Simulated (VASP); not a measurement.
Set up this calculation in VASP 6.6.1, as the native input.

- Task: single point
- Functional: PBE
- Potentials or basis: VASP PAW PBE potentials, release 64 (Si)
- Cutoff: 520 eV
- k mesh: 2 × 2 × 2
- Occupations: gaussian, width 0.02 eV
- Spin: no spin polarisation
- Dipole correction: no
- Further INCAR settings: LREAL = Auto; ALGO = Normal; EDIFF = 1e-06; NBANDS = 48

The structure of Si (a cell with a defect) lies in POSCAR:

```
Si
1.0
    0.0000000000      5.4300000000      5.4300000000
    5.4300000000      0.0000000000      5.4300000000
    5.4300000000      5.4300000000      0.0000000000
Si
17
Direct
    0.0013703997     -0.0000065276     -0.0003410236
    0.1255200654      0.1247015338      0.1244256930
    0.0009781867      0.0001154594      0.4981519676
    0.1222553795      0.1221569532      0.6273700733
    0.0010274279      0.4984006996     -0.0001997950
    0.1221189810      0.6276454152      0.1219919942
   -0.0070597040      0.5023247133      0.5020920642
    0.1223928723      0.6277413831      0.6274943311
    0.4991221337      0.0000409657     -0.0003263863
    0.6288410141      0.1212487705      0.1212253226
    0.5025261168     -0.0060569856      0.5011565977
    0.6283977795      0.1220684344      0.6273916904
    0.5023398240      0.5011968691     -0.0056805201
    0.6284574487      0.6277015963      0.1218705048
    0.5026947773      0.5022288218      0.5019549525
    0.6243527308      0.6253627513      0.6257524963
    0.3745556966      0.3752352265      0.3755663073
```

The input as run:

INCAR

```
ALGO     = Normal         # electronic algorithm
EDIFF    = 1E-6           # SCF threshold, eV
ENCUT    = 520            # plane-wave cutoff, eV
GGA      = PE             # functional
ISIF     = 2              # what is computed and relaxed
ISMEAR   = 0              # smearing method
LASPH    = T              # aspherical terms in the spheres
LCHARG   = T              # write CHGCAR
LELF     = T              # ELF
LREAL    = Auto         
LVHAR    = T            
LWAVE    = F              # write WAVECAR
NBANDS   = 48             # bands
NELM     = 100            # most SCF steps
PREC     = Accurate       # precision mode
SIGMA    = 0.02           # smearing width, eV
```

KPOINTS

```
k-points
0
Gamma
  2 2 2
```

Potentials or basis: VASP PAW PBE potentials, release 64 (Si).

Launch:

```sh
$ cat potpaw_PBE.64/Si/POTCAR > POTCAR
$ mpirun -np 1 vasp_std > vasp.out
```

It gave:

```yaml
Pressure: 5.3 GPa
Largest_force: 0.018 eV/Å
Band_gap_on_the_k_mesh: zero (bands 34 and 35 overlap by 0.25 eV)
```

Caveat: the k points lie up to 0.50 Å⁻¹ apart.

It took 3.6 min on 1 thread of Intel(R) Xeon(R) Platinum 8175M CPU @ 2.50GHz (Skylake/Cascade Lake), with other jobs on the host, peak memory 0.47 GiB.
